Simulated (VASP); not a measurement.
**Zr12H (a cell with a defect): single point with PBEsol**

Zr12H (a cell with a defect):

```
CELL_PARAMETERS angstrom
6.46000 0.00000 0.00000
-4.84500 8.39179 0.00000
0.00000 0.00000 5.14539
ATOMIC_POSITIONS crystal
Zr 0.00224 0.00250 0.99862
Zr 0.16238 0.21860 0.50075
Zr 0.00347 0.33125 0.00736
Zr 0.17244 0.55665 0.50894
Zr 0.00388 0.67222 0.00532
Zr 0.16832 0.89066 0.50473
Zr 0.49814 0.99682 0.99715
Zr 0.66272 0.21553 0.49520
Zr 0.49399 0.33104 0.99118
Zr 0.66261 0.55618 0.49295
Zr 0.50408 0.66878 0.99931
Zr 0.66450 0.88508 0.50245
H 0.83285 0.44331 0.25043
```

* Program: VASP 6.6.1
* Task: single point
* Functional: PBEsol
* Potentials or basis: VASP PAW PBE potentials, release 64 (Zr_sv, H)
* Cutoff: 520 eV
* k mesh: 3 × 2 × 3
* Occupations: gaussian, width 0.05 eV
* Spin: no spin polarisation
* Dipole correction: no
* Further INCAR settings: ALGO = Normal; EDIFF = 1e-07; NBANDS = 84

* Pressure: -2.4 GPa
* Largest force: 0.016 eV/Å
* Band gap on the k mesh: zero (an odd number of electrons rules out a gap without spin polarisation)

Forces in eV/Å, atoms in the order of the input:
```
Zr  -0.005  0.002  0.003
Zr  -0.008  0.002  0.007
Zr   0.003  0.001 -0.001
Zr   0.007  0.001 -0.005
Zr  -0.003  0.000 -0.002
Zr  -0.007 -0.009  0.002
Zr   0.009  0.010 -0.009
Zr  -0.003 -0.006  0.012
Zr  -0.006 -0.006  0.002
Zr   0.006  0.001 -0.001
Zr   0.005  0.002 -0.002
Zr   0.003 -0.003 -0.005
H    0.000  0.006 -0.002
```

Stress tensor (GPa, compression positive):
```
-2.64  0.18  0.05
 0.18 -2.15  0.20
 0.05  0.20 -2.28
```

Levels at points of the mesh, in eV from the Fermi level:
```tsv
k point	band 69	band 70	band 71	band 72	band 73	band 74	band 75	band 76
(0.00, 0.00, 0.00)	-0.45	-0.25	0.08	0.32	0.45	0.64	0.75	0.77
(0.00, 0.50, 0.00)	-0.20	-0.09	-0.05	-0.01	0.11	0.32	0.42	0.52
```

Wall time 6.6 min on 1 thread of Intel Xeon 8481C, with other jobs on the host, peak memory 0.43 GiB.

Caveat: the k points lie up to 0.41 Å⁻¹ apart, too coarse for converged energies and pressures of a metal; the PAW data sets were made with another functional, which shifts forces and pressure a little.
